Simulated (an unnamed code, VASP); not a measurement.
**TiNi: VASP beside the unnamed code**

```
Ni Ti
1.0
     3.77029    0.00000    0.00000
     0.00000    3.77029    0.00000
     0.00000    0.00000    3.58711
Ni Ti
2 2
Cartesian
  0.0000 0.0000 0.0000
  1.8851 1.8851 0.0000
  1.8851 0.0000 1.8624
  0.0000 1.8851 1.7247
```

Alike in both runs: task single point; functional PBEsol; k mesh 7 × 7 × 7; occupations fermi-dirac, width 0.05 eV; collinear spin.

|  | VASP | unnamed code |
| --- | --- | --- |
| version | VASP 6.6.1 | unnamed code |
| potentials or method | VASP PAW PBE potentials, release 64 (Ni, Ti_sv) | unnamed-code PAW |
| plane-wave cutoff (eV) | 550 | 420 |
| valence electrons in the cell | 44 | 60 |

```csv
,VASP,unnamed code,unnamed code less VASP
gap on the k mesh at the Fermi level (eV),none,none,-
pressure (GPa),1.4,1.6,+0.18
"traceless stress, the component that is largest in VASP (GPa)",-2.27,-2.12,+0.147
rms of the force components (eV/Å),0.056,0.058,+0.0025
net moment per atom (μB),0.00,0.00,-0.001
```

VASP's potentials were made for PBE, not for PBEsol. Atom by atom the forces differ by 0.003 eV/Å (rms over components). A gap of «none» marks a metal or a gap that the smearing closes. With one functional, cell and mesh, what is left measures potentials, basis and numerics. VASP's potentials hold 44 valence electrons a cell and the unnamed code's 60, so a difference there can come from the potentials and not from the codes.

Run times:

|  | VASP | unnamed code |
| --- | --- | --- |
| wall time | not given | 25 s |
| run on | 4 cores (one MPI rank each) | 1 thread |
| processor | Intel Xeon Platinum 8259CL (Skylake/Cascade Lake) | Intel Xeon at 2.3 GHz |
| launch command | `mpirun -np 4 vasp_std > vasp.out` | `dft run input.yaml --threads 1 --pin off --max-ram 3584MiB --backend cpu --events-out ev --progress --plain --runs-dir out` |

Each time is that of a single run on a host shared with other jobs, which can slow it. A time includes anything else that the run computed. The unnamed code was a development build. These times show the scale of the cost.
